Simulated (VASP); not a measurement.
Input of a VASP 6.6.1 run:

File INCAR:

```
SYSTEM = Hf2Si
PREC = Accurate
ENCUT = 500
EDIFF = 1E-6
ISMEAR = 0
SIGMA = 0.1
LREAL = .False.
LASPH = .True.
NELM = 120
ALGO = Normal
ISIF = 2
LWAVE = .False.
LCHARG = .False.
GGA = PE
NBANDS = 33
GGA_COMPAT = .False.
```

The input KPOINTS:

```
regular mesh
0
Gamma
  8 8 12
  0 0 0
```

The input POSCAR:

```
Hf2Si
1.0
    2.7413768294     -7.9006239309      0.0000000000
    2.7413768294      7.9006239309      0.0000000000
    0.0000000000      0.0000000000      2.9411525668
Hf Si
4 2
Direct
    0.7509754508      0.7509754508      0.0000000000
    0.2490245492      0.2490245492      0.0000000000
    0.6827276344      0.3172723656      0.0000000000
    0.3172723656      0.6827276344      0.0000000000
    0.8508256042      0.1491743958      0.0000000000
    0.1491743958      0.8508256042      0.0000000000
```

Potentials or basis: VASP PAW PBE potentials, release 64 (Hf_pv, Si).

Launch:

```bash
$ cat potpaw_PBE.64/Hf_pv/POTCAR potpaw_PBE.64/Si/POTCAR > POTCAR
$ mpirun -np 1 vasp_std > vasp.out
```

(1) Predict the pressure.

(2) What does it give for the band gap on the k mesh?

Answers

(1) -0.2 GPa.

(2) zero (bands 24 and 25 overlap by 1.15 eV).

Caveat: spin-orbit coupling is left out, which moves the levels of the heavy elements.

The PBE single point behind this (6 atoms in its input) took 17 min on one MPI rank of virtual AMD Turin. The host was shared with other jobs, which can slow a run.
